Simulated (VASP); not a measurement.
# SiO2 (P4_12_12) in VASP: further runs

The runs below take SiO2 through single point, with PBE.

All numbers are computed with VASP 6.6.1; they aren't measurements. Logs are shortened: lines on timing, memory, paths and dates and some standing lists are left out, and cuts for length are marked.

## (1) The cell of the first run

It takes space group P4_12_12 (No. 92, tetragonal). Conventional cell: a = 5.081 Å, b = 5.081 Å, c = 7.094 Å, α = 90.00°, β = 90.00°, γ = 90.00°. Within 2.2 Å of Si (site symmetry 2) lie 4 O at 1.63 Å. O (site symmetry 1) has 2 Si at 1.63 Å within 2.2 Å.

## (2) Single point, PBE

Input file INCAR:

```
ALGO = Normal
EDIFF = 1E-6
ENCUT = 600
GGA = PE
GGA_COMPAT = F
ISIF = 2
ISMEAR = -1
LASPH = T
LCHARG = F
LREAL = F
LWAVE = F
NBANDS = 44
NELM = 120
PREC = Accurate
SIGMA = 0.01
```

Input file KPOINTS:

```
k-points
0
Gamma
  4 4 4
```

Input file POSCAR:

```
SiO2
1.0
    5.0813926245      0.0000000000      0.0000000000
    0.0000000000      5.0813926245      0.0000000000
    0.0000000000      0.0000000000      7.0944097522
Si O
4 8
Direct
    0.7057662950      0.7057662947      0.4999999998
    0.7942337066      0.2057662931      0.7499999998
    0.2057662933      0.7942337066      0.2499999999
    0.2942337050      0.2942337049      0.0000000000
    0.9057600066      0.7589672430      0.3253662399
    0.0942399933      0.2410327566      0.8253662397
    0.7589672433      0.9057600064      0.6746337598
    0.2589672400      0.5942399899      0.0753662400
    0.2410327567      0.0942399932      0.1746337599
    0.4057600100      0.7410327598      0.4246337599
    0.5942399900      0.2589672398      0.9246337597
    0.7410327600      0.4057600097      0.5753662398
```

Potentials or basis: VASP PAW PBE potentials, release 64 (Si, O).

Launch:

```console
cat potpaw_PBE.64/Si/POTCAR potpaw_PBE.64/O/POTCAR > POTCAR
mpirun -np 1 vasp_std > vasp.out
```

OUTCAR:

```text
EDIFF = 1E-6
   ENCUT = 600
   GGA = PE
   ISIF = 2
   ISMEAR = -1
   LASPH = T
   LREAL = F
   NELM = 120
   PREC = Accurate

 ion  position               nearest neighbor table
   1  0.706  0.706  0.500-   5 1.63   7 1.63  10 1.63  12 1.63   3 3.13   2 3.13   2 3.13   3 3.13

   2  0.794  0.206  0.750-  11 1.63  12 1.63   6 1.63   7 1.63   1 3.13   4 3.13   1 3.13   4 3.13

   3  0.206  0.794  0.250-   8 1.63  10 1.63   9 1.63   5 1.63   4 3.13   1 3.13   4 3.13   1 3.13

   4  0.294  0.294  0.000-   9 1.63   6 1.63   8 1.63  11 1.63   3 3.13   2 3.13   3 3.13   2 3.13

   5  0.906  0.759  0.325-   1 1.63   3 1.63
   6  0.094  0.241  0.825-   4 1.63   2 1.63
   7  0.759  0.906  0.675-   1 1.63   2 1.63
   8  0.259  0.594  0.075-   3 1.63   4 1.63
   9  0.241  0.094  0.175-   4 1.63   3 1.63
  10  0.406  0.741  0.425-   3 1.63   1 1.63
  11  0.594  0.259  0.925-   2 1.63   4 1.63
  12  0.741  0.406  0.575-   2 1.63   1 1.63

  LATTYP: Found a simple tetragonal cell.
 ALAT       =     5.0813926245
 C/A-ratio  =     1.3961546128

  Lattice vectors:

 A1 = (   5.0813926245,   0.0000000000,   0.0000000000)
 A2 = (   0.0000000000,   5.0813926245,   0.0000000000)
 A3 = (   0.0000000000,   0.0000000000,   7.0944097522)

Analysis of symmetry for initial positions (statically):
=====================================================================
 Subroutine PRICEL returns:
 Original cell was already a primitive cell.

 Routine SETGRP: Setting up the symmetry group for a
 simple tetragonal supercell.

 Subroutine GETGRP returns: Found  8 space group operations
 (whereof  2 operations were pure point group operations)
 out of a pool of 16 trial point group operations.

The static configuration has the point symmetry C_2 .
 The point group associated with its full space group is D_4 .

Analysis of symmetry for dynamics (positions and initial velocities):
=====================================================================
 Subroutine PRICEL returns:
 Original cell was already a primitive cell.

 Routine SETGRP: Setting up the symmetry group for a
 simple tetragonal supercell.

 Subroutine GETGRP returns: Found  8 space group operations
 (whereof  2 operations were pure point group operations)
 out of a pool of 16 trial point group operations.

The dynamic configuration has the point symmetry C_2 .
 The point group associated with its full space group is D_4 .

 Subroutine INISYM returns: Found  8 space group operations
 (whereof  2 operations are pure point group operations),
 and found     1 'primitive' translations

----------------------------------------------------------------------------------------

                                     Primitive cell

  volume of cell :     183.1816

  direct lattice vectors                    reciprocal lattice vectors
     5.081392625  0.000000000  0.000000000     0.196796444  0.000000000  0.000000000
     0.000000000  5.081392625  0.000000000     0.000000000  0.196796444  0.000000000
     0.000000000  0.000000000  7.094409752     0.000000000  0.000000000  0.140956053

  length of vectors
     5.081392625  5.081392625  7.094409752     0.196796444  0.196796444  0.140956053

  position of ions in fractional coordinates (direct lattice)
     0.705766295  0.705766295  0.500000000
     0.794233707  0.205766293  0.750000000
     0.205766293  0.794233707  0.250000000
     0.294233705  0.294233705  0.000000000
     0.905760007  0.758967243  0.325366240
     0.094239993  0.241032757  0.825366240
     0.758967243  0.905760006  0.674633760
     0.258967240  0.594239990  0.075366240
     0.241032757  0.094239993  0.174633760
     0.405760010  0.741032760  0.424633760
     0.594239990  0.258967240  0.924633760
     0.741032760  0.405760010  0.575366240

  ion indices of the primitive-cell ions
   primitive index   ion index
                 1           1
                 2           2
                 3           3
                 4           4
                 5           5
                 6           6
                 7           7
                 8           8
                 9           9
                10          10
                11          11
                12          12

----------------------------------------------------------------------------------------

 KPOINTS: k-points

Automatic generation of k-mesh.
 Grid dimensions read from file:
 generate k-points for:    4    4    4

 Generating k-lattice:

  Cartesian coordinates                     Fractional coordinates (reciprocal lattice)
     0.049199111  0.000000000  0.000000000     0.250000000  0.000000000  0.000000000
     0.000000000  0.049199111  0.000000000     0.000000000  0.250000000  0.000000000
     0.000000000  0.000000000  0.035239013     0.000000000  0.000000000  0.250000000

  Length of vectors
     0.049199111  0.049199111  0.035239013

  Shift w.r.t. Gamma in fractional coordinates (k-lattice)
     0.000000000  0.000000000  0.000000000

 Subroutine IBZKPT returns following result:
 ===========================================

 Found     18 irreducible k-points:

 Following reciprocal coordinates:
            Coordinates               Weight
  0.000000  0.000000  0.000000      1.000000
  0.250000  0.000000  0.000000      4.000000
  0.500000  0.000000  0.000000      2.000000
  0.250000  0.250000  0.000000      4.000000
  0.500000  0.250000  0.000000      4.000000
  0.500000  0.500000  0.000000      1.000000
[... 10 lines left out ...]
  0.500000  0.250000  0.500000      4.000000
  0.500000  0.500000  0.500000      1.000000
   k-points           NKPTS =     18   k-points in BZ     NKDIM =     18   number of bands    NBANDS=     44
   number of dos      NEDOS =    301   number of ions     NIONS =     12
   total plane-waves  NPLWV = 105840
   dimension x,y,z NGX =    42 NGY =   42 NGZ =   60
   dimension x,y,z NGXF=    84 NGYF=   84 NGZF=  120
   ions per type =               4   8
   NGX,Y,Z   is equivalent  to a cutoff of  13.74, 13.74, 14.06 a.u.
   NGXF,Y,Z  is equivalent  to a cutoff of  27.48, 27.48, 28.12 a.u.
 SYSTEM =  unknown system
   PREC   = accura    normal or accurate (medium, high low for compatibility)
   ISTART =      0    job   : 0-new  1-cont  2-samecut
   ICHARG =      2    charge: 1-file 2-atom 10-const
   ISPIN  =      1    spin polarized calculation?
   LNONCOLLINEAR =      F non collinear calculations
   LSORBIT =      F    spin-orbit coupling
   LASPH  =      T    aspherical Exc in radial PAW
   ENCUT  =  600.0 eV  44.10 Ry    6.64 a.u.  10.15 10.15 14.17*2*pi/ulx,y,z
   NELM   =    120;   NELMIN=  2; NELMDL= -5     # of ELM steps
   EDIFF  = 0.1E-05   stopping-criterion for ELM
   LREAL  =      F    real-space projection
   EDIFFG = 0.1E-04   stopping-criterion for IOM
   NSW    =      0    number of steps for IOM
   IBRION =     -1    ionic relax: 0-MD 1-quasi-New 2-CG
   NFREE  =      0    steps in history (QN), initial steepest desc. (CG)
   ISIF   =      2    stress and relaxation
   ISYM   =      2    0-nonsym 1-usesym 2-fastsym
   POTIM  = 0.5000    time-step for ionic-motion
   TEBEG  =    0.0;   TEEND  =   0.0 temperature during run
   PSTRESS=    0.0 pullay stress
   NELECT =      64.0000    total number of electrons
   NUPDOWN=      -1.0000    fix difference up-down
   EMIN   =  10.00;   EMAX   =-10.00  energy-range for DOS
   EFERMI =   0.00;   METHOD = LEGACY
   ISMEAR =    -1;   SIGMA  =   0.01  broadening in eV -4-tet -1-fermi 0-gaus
   EFERMI_NEDOS =   21; number of points for ismear=-14 and -15
   IALGO  =     38    algorithm
   IMIX   =      4    mixing-type and parameters
     AMIX     =   0.40;   BMIX     =  1.00
     AMIX_MAG =   1.60;   BMIX_MAG =  1.00
  volume/ion in A,a.u.               =      15.27       103.01
  Fermi-wavevector in a.u.,A,eV,Ry     =   1.153031  2.178912 18.088673  1.329480
  Thomas-Fermi vector in A             =   2.289678
   LORBIT       =      0    0 simple, 1 ext, 2 COOP (PROOUT), +10 PAW based schemes
   GGA     = PE    functional components
   LHFCALC =     F    Hartree Fock is set to
   AEXX    =    0.0000 exact exchange contribution
   IVDW    =     0    specifies the selected vdW correction
   LEPSILON=     F    determine dielectric tensor
   LRPA    =     F    only Hartree local field effects (RPA)
 non-spin polarized calculation
  energy-cutoff  :      600.00
  volume of cell :      183.18
 maximum number of plane-waves:      6184
 NGX is ok and might be reduce to    42
   NGX = 21   NGY = 21   NGZ = 29

 number of electron      64.0000012 magnetization

 Free energy of the ion-electron system (eV)
  ---------------------------------------------------
  ext. energy  EPLUGINS =         0.00000000
  ---------------------------------------------------
  free energy    TOTEN  =       -94.98231693 eV

  energy without entropy =      -94.98231693  energy(sigma->0) =      -94.98231693

 E-fermi :  -0.0295     XC(G=0):  -8.1096

 val. band max:       -0.2881714682   @ k =   0.0000   0.0000   0.0000
 cond. band min:       5.2259301289   @ k =   0.0000   0.0000   0.0000
 fundamental gap:      5.5141015971
 Fermi energy:        -0.0295239606

 k-point     1 :       0.0000    0.0000    0.0000
  band No.  band energies     occupation
      1     -19.6059      2.00000
      2     -18.7449      2.00000
      3     -18.7449      2.00000
      4     -17.6220      2.00000
      5     -17.5939      2.00000
      6     -17.5925      2.00000
[... 36 lines left out ...]
     43      10.7019      0.00000
     44      10.8641      0.00000

 k-point     2 :       0.2500    0.0000    0.0000
  band No.  band energies     occupation
      1     -19.4861      2.00000
      2     -18.8731      2.00000
      3     -18.5999      2.00000
      4     -17.7826      2.00000
      5     -17.6284      2.00000
      6     -17.6152      2.00000
[... 744 lines left out ...]
 k-point    18 :       0.5000    0.5000    0.5000
  band No.  band energies     occupation
      1     -18.7195      2.00000
      2     -18.7195      2.00000
      3     -18.7195      2.00000
      4     -18.7195      2.00000
      5     -17.6358      2.00000
      6     -17.6358      2.00000
[... 36 lines left out ...]
     43       9.9033      0.00000
     44       9.9033      0.00000

------------------------ aborting loop because EDIFF is reached ----------------------------------------

  FORCE on cell =-STRESS in cart. coord.  units (eV):
  Direction    XX          YY          ZZ          XY          YZ          ZX
  --------------------------------------------------------------------------------------
  -------------------------------------------------------------------------------------
  Total       -0.1888943     -0.1888943     -0.2273650      0.0000000      0.0000000      0.0000000
  in kB       -1.6521429     -1.6521429     -1.9886227      0.0000000      0.0000000      0.0000000
  external PRESSURE =      -1.7643028 kB  Pullay stress =       0.0000000 kB

 VOLUME and BASIS-vectors are now :
 -----------------------------------------------------------------------------
  energy-cutoff  :      600.00
  volume of cell :      183.18
      direct lattice vectors                 reciprocal lattice vectors
     5.081392625  0.000000000  0.000000000     0.196796444  0.000000000  0.000000000
     0.000000000  5.081392625  0.000000000     0.000000000  0.196796444  0.000000000
     0.000000000  0.000000000  7.094409752     0.000000000  0.000000000  0.140956053

 POSITION                                       TOTAL-FORCE (eV/Angst)
 -----------------------------------------------------------------------------------
      3.58628      3.58628      3.54720        -0.016402     -0.016402      0.000000
      4.03581      1.04558      5.32081         0.016402     -0.016402      0.000000
      1.04558      4.03581      1.77360        -0.016402      0.016402      0.000000
      1.49512      1.49512      0.00000         0.016402      0.016402      0.000000
      4.60252      3.85661      2.30828         0.007158     -0.001928      0.012600
      0.47887      1.22478      5.85549        -0.007158      0.001928      0.012600
      3.85661      4.60252      4.78613        -0.001928      0.007158     -0.012600
      1.31591      3.01957      0.53468        -0.001928     -0.007158      0.012600
      1.22478      0.47887      1.23892         0.001928     -0.007158     -0.012600
      2.06183      3.76548      3.01253         0.007158      0.001928     -0.012600
      3.01957      1.31591      6.55973        -0.007158     -0.001928     -0.012600
      3.76548      2.06183      4.08188         0.001928      0.007158      0.012600
 -----------------------------------------------------------------------------------
    total drift:                               -0.000025      0.000083      0.000007

  FREE ENERGIE OF THE ION-ELECTRON SYSTEM (eV)
  ---------------------------------------------------
  free  energy   TOTEN  =       -94.9823169312 eV

  energy  without entropy=      -94.9823169312  energy(sigma->0) =      -94.98231693
```

Run time: 4 min. Hardware: 1 thread of Oxide Virtual Turin-like, shared host; peak memory 0.33 GiB.

Results:

- Free energy: -94.9823 eV
- Pressure: -0.2 GPa
- Largest force: 0.023 eV/Å
- Band gap on the k mesh: 5.51 eV

Forces on the atoms (eV/Å):
```
Si  -0.016 -0.016  0.000
Si   0.016 -0.016  0.000
Si  -0.016  0.016  0.000
Si   0.016  0.016  0.000
O    0.007 -0.002  0.013
O   -0.007  0.002  0.013
O   -0.002  0.007 -0.013
O   -0.002 -0.007  0.013
O    0.002 -0.007 -0.013
O    0.007  0.002 -0.013
O   -0.007 -0.002 -0.013
O    0.002  0.007  0.013
```

A k mesh can miss the band edges.

(Continued in part 2 of 2.)
